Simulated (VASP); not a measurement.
Wanted: the native input for a VASP 6.6.1 run.

* Task: relaxation of volume and atoms at fixed shape
* Functional: PBEsol
* Potentials or basis: VASP PAW PBE potentials, release 64 (Mg, Si, Ge_d)
* Cutoff: 600 eV
* k mesh: 1 × 1 × 1, shifted
* Occupations: fermi-dirac, width 0.05 eV
* Spin: no spin polarisation
* Dipole correction: no
* Further INCAR settings: LREAL = Auto; ALGO = Normal; EDIFF = 1e-07; ISYM = 0; IBRION = 2; EDIFFG = -0.03; NSW = 100; ISIF = 8

The structure of Mg32Si13Ge3 lies in POSCAR:

```
Mg32Si13Ge3
1.0
   12.6642980000      0.0000000000      0.0000000000
    0.0000000000     12.6642980000      0.0000000000
    0.0000000000      0.0000000000     12.6642980000
Mg Si Ge
64 26 6
Direct
    0.3740590000      0.1264600000      0.1233670000
    0.3757540000      0.1268730000      0.6251320000
    0.3755930000      0.6259060000      0.1231500000
    0.3746370000      0.6259250000      0.6230610000
    0.8748160000      0.1252290000      0.1247670000
    0.8720940000      0.1233670000      0.6243650000
    0.8762330000      0.6255710000      0.1241210000
    0.8725520000      0.6271170000      0.6256050000
    0.1269900000      0.3723420000      0.1259660000
    0.1239670000      0.3784490000      0.6272260000
    0.1258260000      0.8724350000      0.1249170000
    0.1251390000      0.8764810000      0.6241250000
    0.6275560000      0.3769550000      0.1258810000
    0.6270420000      0.3773300000      0.6233100000
    0.6253090000      0.8746500000      0.1276210000
    0.6268190000      0.8740670000      0.6266850000
    0.1233380000      0.1233840000      0.3743310000
    0.1240850000      0.1234130000      0.8753600000
    0.1274940000      0.6273830000      0.3758450000
    0.1261510000      0.6259310000      0.8742520000
    0.6271310000      0.1238530000      0.3764890000
    0.6261910000      0.1267110000      0.8774480000
    0.6262360000      0.6245560000      0.3725340000
    0.6244960000      0.6228200000      0.8722870000
    0.1268030000      0.1255170000      0.1262010000
    0.1260230000      0.1248840000      0.6239150000
    0.1235610000      0.6241230000      0.1232720000
    0.1266550000      0.6255990000      0.6251680000
    0.6288050000      0.1242830000      0.1258800000
    0.6252050000      0.1234050000      0.6246630000
    0.6263830000      0.6264860000      0.1272420000
    0.6276970000      0.6269380000      0.6232710000
    0.3775930000      0.3748580000      0.3731990000
    0.3742350000      0.3750340000      0.8755540000
    0.3745740000      0.8761700000      0.3743920000
    0.3750890000      0.8734960000      0.8782080000
    0.8746570000      0.3749640000      0.3753670000
    0.8773280000      0.3749110000      0.8724540000
    0.8724790000      0.8766890000      0.3744990000
    0.8749570000      0.8764130000      0.8758530000
    0.3736730000      0.3791810000      0.1243150000
    0.3764320000      0.3749930000      0.6263460000
    0.3746500000      0.8779680000      0.1256270000
    0.3753690000      0.8736620000      0.6253600000
    0.8744150000      0.3737930000      0.1222340000
    0.8748950000      0.3772400000      0.6218790000
    0.8744220000      0.8728830000      0.1224120000
    0.8786540000      0.8803160000      0.6234280000
    0.3752070000      0.1250760000      0.3764330000
    0.3761460000      0.1266710000      0.8748210000
    0.3724350000      0.6240900000      0.3755590000
    0.3710760000      0.6215730000      0.8734390000
    0.8734480000      0.1245890000      0.3747920000
    0.8749110000      0.1252870000      0.8730510000
    0.8769950000      0.6244750000      0.3742430000
    0.8729930000      0.6252030000      0.8761680000
    0.1285070000      0.3743490000      0.3753960000
    0.1249750000      0.3770710000      0.8756370000
    0.1263480000      0.8751090000      0.3738920000
    0.1260630000      0.8766040000      0.8765220000
    0.6244670000      0.3751130000      0.3734660000
    0.6218320000      0.3753920000      0.8748360000
    0.6226830000      0.8735610000      0.3747550000
    0.6238880000      0.8763930000      0.8746370000
    0.0005270000      0.0007150000      0.9995400000
    0.0011090000      0.0015670000      0.5008980000
    0.0018700000      0.5010220000      0.0006680000
    0.0034500000      0.5009650000      0.4984830000
    0.4997180000      0.0043880000      0.9998790000
    0.4989170000      0.9991980000      0.5016410000
    0.5001830000      0.4974520000      0.9952710000
    0.4993280000      0.5014610000      0.5010680000
    0.2506470000      0.2510560000      0.9985930000
    0.2505080000      0.2495940000      0.5010660000
    0.2485540000      0.7492960000      0.0006100000
    0.2509070000      0.7488870000      0.5007190000
    0.7528320000      0.2507290000      0.0008770000
    0.7517200000      0.2496990000      0.5010800000
    0.7535460000      0.7532000000      0.9988570000
    0.7507830000      0.7494110000      0.5013760000
    0.2499300000      0.5004300000      0.2499660000
    0.7503130000      0.0005890000      0.2510100000
    0.9993780000      0.2474320000      0.2489650000
    0.0020350000      0.2497610000      0.7492040000
    0.0003820000      0.7516810000      0.2485790000
    0.0004670000      0.7480390000      0.7506980000
    0.4980180000      0.2489760000      0.2526390000
    0.5006860000      0.2470820000      0.7504210000
    0.4993840000      0.7474120000      0.2484500000
    0.4978280000      0.7487540000      0.7512740000
    0.2502040000      0.9986900000      0.2474720000
    0.2516530000      0.9978090000      0.7518850000
    0.2514110000      0.4997970000      0.7505850000
    0.7504710000      0.9961750000      0.7476790000
    0.7482410000      0.4989460000      0.2514970000
    0.7485960000      0.5010090000      0.7508950000
```

One way to write it, as run:

INCAR

```
SYSTEM = Mg32Si13Ge3
ALGO = Normal ; EDIFF = 1E-7
EDIFFG = -0.03 ; ENCUT = 600
GGA = PS ; IBRION = 2
ISIF = 8 ; ISMEAR = -1
ISYM = 0 ; LASPH = .True.
LCHARG = .False. ; LREAL = Auto
LUSENCCL = .False. ; LWAVE = .False.
NELM = 60 ; NSW = 100
PREC = Accurate ; SIGMA = 0.05
```

KPOINTS

```
Automatic mesh
0
Gamma
  1 1 1
  0.25 0.25 0.25
```

Potentials or basis: VASP PAW PBE potentials, release 64 (Mg, Si, Ge_d).

The run is started by

```console
$ cat potpaw_PBE.64/Mg/POTCAR potpaw_PBE.64/Si/POTCAR potpaw_PBE.64/Ge_d/POTCAR > POTCAR
$ mpirun -np 1 vasp_std > vasp.out
```

It gave:

```
Relaxed volume                        : 21.16 Å³/atom
Relaxed cell                          : a = 12.665 Å, b = 12.665 Å, c = 12.665 Å, α = 90.00°, β = 90.00°, γ = 90.00°
Space group after relaxing (to 0.1 Å) : P4/mmm (No. 123)
Energy gained by relaxing             : 3.5 meV/atom
Ionic steps                           : 8
Pressure after relaxing               : 0.0 GPa
Largest force after relaxing          : 0.027 eV/Å
Band gap on the k mesh                : 0.51 eV
```

Caveat: the PAW data sets were made with another functional, which shifts forces and pressure a little; a shifted mesh leaves out Γ, where band edges can lie.

Run time: 27 min on 1 × NVIDIA H100 80GB with 1 thread of AMD EPYC 7R13 Processor (Zen 3) (shared host), peak memory 3.3 GiB.
